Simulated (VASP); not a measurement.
# H14SO6 in VASP: a series of runs, part 2 of 2

VASP 6.6.1.

### 5 Single point, PBEsol

File INCAR:

```
SYSTEM = H14SO6
  ALGO = Normal
  EDIFF = 1E-6
  ENCUT = 520
  GGA = PS
  GGA_COMPAT = .False.
  ISIF = 2
  ISMEAR = -1
  LASPH = .True.
  LCHARG = .True.
  LELF = .True.
  LREAL = .False.
  LVHAR = .True.
  LWAVE = .False.
  NBANDS = 44
  NELM = 120
  PREC = Accurate
  SIGMA = 0.02
```

File KPOINTS:

```
k-points
0
Gamma
  1 1 1
  0 0 0
```

File POSCAR:

```
H14SO6
1.0
    5.7689980000      0.0000000000      0.0000000000
    0.0000000000      5.7689980000      0.0000000000
    0.0000000000      0.0000000000      5.7689980000
O H S
6 14 1
Direct
    0.8356390486      0.8781420968      0.7031203686
    0.5325014847      0.6234704883      0.4543769993
    0.0041081658      0.4577744697      0.4397817437
    0.4780206199      0.1923210928      0.7029296942
    0.7445487067      0.9219278634      0.1575316892
    0.1852141394      0.0353440927      0.3698735898
    0.9648815964      0.9106434081      0.6065698064
    0.7258452854      0.7793207763      0.6068991530
    0.6325881895      0.6456753842      0.3009188077
    0.5670135438      0.4814007562      0.5422605451
    0.1405270031      0.5424685535      0.4553650391
    0.0480846067      0.3150980465      0.3581904518
    0.6106086360      0.0804992479      0.6878664198
    0.3733403964      0.1523661475      0.8237305681
    0.8002776219      0.8609467363      0.0061362476
    0.8735659121      0.9778994550      0.2360721914
    0.2465072791     -0.1006760619      0.2720749773
    0.3205929349      0.0730109457      0.4739991243
    0.1738083459      0.8062405291      0.8054778317
    0.0754897124      0.5775699697      1.0697004922
    0.2780032165      0.6812448193      0.9963601998
```

Potentials or basis: VASP PAW PBE potentials, release 64 (O, H, S).

Launch:

```sh
$ cat potpaw_PBE.64/O/POTCAR potpaw_PBE.64/H/POTCAR potpaw_PBE.64/S/POTCAR > POTCAR
$ mpirun -np 1 vasp_gam > vasp.out
```

OUTCAR:

```text
SYSTEM = H14SO6
   EDIFF = 1E-6
   ENCUT = 520
   GGA = PS
   ISIF = 2
   ISMEAR = -1
   LASPH = .True.
   LREAL = .False.
   NELM = 120
   PREC = Accurate

 ion  position               nearest neighbor table
   1  0.836  0.878  0.703-   7 0.95   8 1.02
   2  0.533  0.623  0.454-  10 0.98   9 1.06
   3  0.004  0.458  0.440-  11 0.93  12 0.98
   4  0.478  0.192  0.703-  14 0.95  13 1.00
   5  0.745  0.922  0.158-  16 0.93  15 0.99
   6  0.185  0.035  0.370-  18 1.01  17 1.03
   7  0.965  0.911  0.607-   1 0.95
   8  0.726  0.779  0.607-   1 1.02
   9  0.633  0.646  0.301-   2 1.06
  10  0.567  0.481  0.542-   2 0.98
  11  0.141  0.542  0.455-   3 0.93
  12  0.048  0.315  0.358-   3 0.98
  13  0.611  0.080  0.688-   4 1.00
  14  0.373  0.152  0.824-   4 0.95
  15  0.800  0.861  0.006-   5 0.99
  16  0.874  0.978  0.236-   5 0.93
  17  0.247  0.899  0.272-   6 1.03
  18  0.321  0.073  0.474-   6 1.01
  19  0.174  0.806  0.805-  21 1.45
  20  0.075  0.578  0.070-  21 1.38
  21  0.278  0.681  0.996-  20 1.38  19 1.45

  LATTYP: Found a simple cubic cell.
 ALAT       =     5.7689980000

  Lattice vectors:

 A1 = (   5.7689980000,   0.0000000000,   0.0000000000)
 A2 = (   0.0000000000,   5.7689980000,   0.0000000000)
 A3 = (   0.0000000000,   0.0000000000,   5.7689980000)

Analysis of symmetry for initial positions (statically):
=====================================================================
 Subroutine PRICEL returns:
 Original cell was already a primitive cell.

 Routine SETGRP: Setting up the symmetry group for a
 simple cubic supercell.

 Subroutine GETGRP returns: Found  1 space group operations
 (whereof  1 operations were pure point group operations)
 out of a pool of 48 trial point group operations.

The static configuration has the point symmetry C_1 .

Analysis of symmetry for dynamics (positions and initial velocities):
=====================================================================
 Subroutine PRICEL returns:
[... 148 lines left out ...]
   GGA     = PS    functional components
   LHFCALC =     F    Hartree Fock is set to
   AEXX    =    0.0000 exact exchange contribution
   IVDW    =     0    specifies the selected vdW correction
   LEPSILON=     F    determine dielectric tensor
   LRPA    =     F    only Hartree local field effects (RPA)
 non-spin polarized calculation
  energy-cutoff  :      520.00
  volume of cell :      192.00
 maximum number of plane-waves:      2593
 NGX is ok and might be reduce to    42
   NGX = 21   NGY = 21   NGZ = 21

 number of electron      56.0000001 magnetization

 Free energy of the ion-electron system (eV)
  ---------------------------------------------------
  ext. energy  EPLUGINS =         0.00000000
  ---------------------------------------------------
  free energy    TOTEN  =       -98.88110276 eV

  energy without entropy =      -98.88110276  energy(sigma->0) =      -98.88110276

 E-fermi :  -1.7113     XC(G=0):  -7.6627

 val. band max:       -2.2493531003   @ k =   0.0000   0.0000   0.0000
 cond. band min:       2.0192250598   @ k =   0.0000   0.0000   0.0000
 fundamental gap:      4.2685781600
 Fermi energy:        -1.7113140671

 k-point     1 :       0.0000    0.0000    0.0000
  band No.  band energies     occupation
      1     -21.7515      2.00000
      2     -21.1848      2.00000
      3     -20.9875      2.00000
      4     -20.8282      2.00000
      5     -20.5103      2.00000
      6     -20.3269      2.00000
[... 32 lines left out ...]
     39       8.6422      0.00000
     40       8.6549      0.00000
 [bands above 40 left out]

------------------------ aborting loop because EDIFF is reached ----------------------------------------

  FORCE on cell =-STRESS in cart. coord.  units (eV):
  Direction    XX          YY          ZZ          XY          YZ          ZX
  --------------------------------------------------------------------------------------
  -------------------------------------------------------------------------------------
  Total        3.4542861      1.4933828     -0.5592953      1.3740733      1.8135348      1.2149204
  in kB       28.8248939     12.4617938     -4.6671370     11.4661945     15.1333579     10.1381160
  external PRESSURE =      12.2065169 kB  Pullay stress =       0.0000000 kB

 VOLUME and BASIS-vectors are now :
 -----------------------------------------------------------------------------
  energy-cutoff  :      520.00
  volume of cell :      192.00
      direct lattice vectors                 reciprocal lattice vectors
     5.768998000  0.000000000  0.000000000     0.173340327  0.000000000  0.000000000
     0.000000000  5.768998000  0.000000000     0.000000000  0.173340327  0.000000000
     0.000000000  0.000000000  5.768998000     0.000000000  0.000000000  0.173340327

 POSITION                                       TOTAL-FORCE (eV/Angst)
 -----------------------------------------------------------------------------------
      4.82080      5.06600      4.05630        -1.916935     -0.397670      0.721133
      3.07200      3.59680      2.62130         0.856088      0.878495     -1.418257
      0.02370      2.64090      2.53710        -2.486641     -1.281356     -0.540751
      2.75770      1.10950      4.05520         0.893101      0.346163     -1.872850
      4.29530      5.31860      0.90880        -2.360277     -1.481354     -1.589418
      1.06850      0.20390      2.13380         0.641489     -1.054104      0.036933
[... 13 lines left out ...]
      0.43550      3.33200      0.40210         0.328207      0.271572     -0.233157
      1.60380      3.93010      5.74800        -0.630307      0.485237     -1.390134
 -----------------------------------------------------------------------------------
    total drift:                               -0.000412     -0.000354      0.000130

  FREE ENERGIE OF THE ION-ELECTRON SYSTEM (eV)
  ---------------------------------------------------
  free  energy   TOTEN  =       -98.8811027601 eV

  energy  without entropy=      -98.8811027601  energy(sigma->0) =      -98.88110276
```

stdout:

```text
POSCAR found type information on POSCAR O H S
 POSCAR found :  3 types and      21 ions
 scaLAPACK will be used
 -----------------------------------------------------------------------------
|                                                                             |
|                                                                             |
|     You have a (more or less) 'large supercell' and for larger cells it     |
|     might be more efficient to use real-space projection operators.         |
|     Therefore, try LREAL= Auto in the INCAR file.                           |
|     Mind: For very accurate calculation, you might also keep the            |
|     reciprocal projection scheme (i.e. LREAL=.FALSE.).                      |
|                                                                             |
 -----------------------------------------------------------------------------

 -----------------------------------------------------------------------------
|                                                                             |
|                                                                             |
|     You enforced a specific xc type in the INCAR file but a different       |
|     I HOPE YOU KNOW WHAT YOU ARE DOING!                                     |
|                                                                             |
 -----------------------------------------------------------------------------

 LDA part: xc-table for (Slater+PW92), standard interpolation
 POSCAR, INCAR and KPOINTS ok, starting setup
 FFT: planning ... GRIDC
 FFT: planning ... GRID_SOFT
 FFT: planning ... GRID
 WAVECAR not read
 entering main loop
```

Wall time 17 s (1 thread of Intel Xeon 6975P-C (Granite Rapids), shared host); peak memory 0.3 GiB.

Results:

* Free energy: -98.8811 eV
* Pressure: 1.2 GPa
* Largest force: 3.208 eV/Å
* Band gap on the k mesh: 4.27 eV

Forces in eV/Å, atoms in the order of the input:
```
O   -1.917 -0.398  0.721
O    0.856  0.878 -1.418
O   -2.487 -1.281 -0.541
O    0.893  0.346 -1.873
O   -2.360 -1.481 -1.589
O    0.641 -1.054  0.037
H    1.352  0.656 -1.400
H    0.141 -0.292  0.023
H   -1.100 -0.221  2.302
H    0.069 -0.303 -0.401
H    2.386  1.229  0.372
H    0.236 -0.185  0.294
H   -0.070  0.112  0.796
H   -0.360 -0.390  1.175
H   -0.098  0.623  0.213
H    2.302  0.884  1.219
H   -0.415  0.895  0.141
H   -0.440  0.416  0.018
H    0.672 -1.192  1.536
H    0.328  0.272 -0.233
S   -0.630  0.485 -1.390
```

Caveat: the k points lie up to 1.09 Å⁻¹ apart; the PAW data sets were made with another functional, which shifts forces and pressure a little.

### 6 The runs side by side

```tsv
task	potentials or basis	cutoff (eV)	second run	gap on the mesh (eV)	pressure (GPa)	largest force (eV/Å)
molecular dynamics	VASP PAW PBE potentials, release 64 (O, H, S)	520	-	-	-	-
single point	VASP PAW PBE potentials, release 64 (O_h, H_h, S)	910	hard_potentials	4.34	0.7	0.32
single point	VASP PAW PBE potentials, release 64 (O, H, S)	520	-	4.27	1.2	3.21
```

Alike in all rows: level PBEsol; no spin polarisation; cell as given; k mesh 1 × 1 × 1; smearing fermi-dirac 0.02 eV.

Caveats: all runs use coarse meshes; the PAW data sets were made with another functional, which shifts forces and pressure a little; the cutoff is under 1.25 times the usual one of these potentials, so pressure, stress and relaxed cells hold a basis-set (Pulay) error (some runs).

Absolute energies hang on the potentials; compare differences alone.
